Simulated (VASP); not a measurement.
A run of VASP 6.6.1:

File INCAR:

```
PREC     = Accurate       # precision mode
ENCUT    = 600            # plane-wave cutoff, eV
EDIFF    = 1E-6           # SCF threshold, eV
ISMEAR   = 0              # smearing method
SIGMA    = 0.02           # smearing width, eV
LREAL    = False          # projectors in reciprocal space
LASPH    = True           # aspherical terms in the spheres
NELM     = 120            # most SCF steps
ALGO     = Normal         # electronic algorithm
ISIF     = 2              # what is computed and relaxed
LWAVE    = False          # write WAVECAR
LCHARG   = False          # write CHGCAR
GGA      = PE             # functional
NBANDS   = 16             # bands
GGA_COMPAT= False
```

File KPOINTS:

```
Automatic mesh
0
Gamma
  8 8 8
```

Contents of POSCAR:

```
CuI
1.0
    0.0000000000      3.0387597173      3.0387597173
    3.0387597173      0.0000000000      3.0387597173
    3.0387597173      3.0387597173      0.0000000000
Cu I
1 1
Direct
    0.0000000000      0.0000000000      0.0000000000
    0.2500000000      0.2500000000      0.2500000000
```

Potentials or basis: VASP PAW PBE potentials, release 64 (Cu, I).

Launch:

```console
$ cat potpaw_PBE.64/Cu/POTCAR potpaw_PBE.64/I/POTCAR > POTCAR
$ mpirun -np 1 vasp_std > vasp.out
```

Hardware: 1 thread of Intel(R) Xeon(R) Processor (Emerald Rapids), on a shared host.

Question: Estimate the wall time of this run.

Answer: It took 36 s on 1 thread of Intel(R) Xeon(R) Processor (Emerald Rapids), on a shared host, peak memory 0.22 GiB. Counts: scf iterations 14, k points 29.
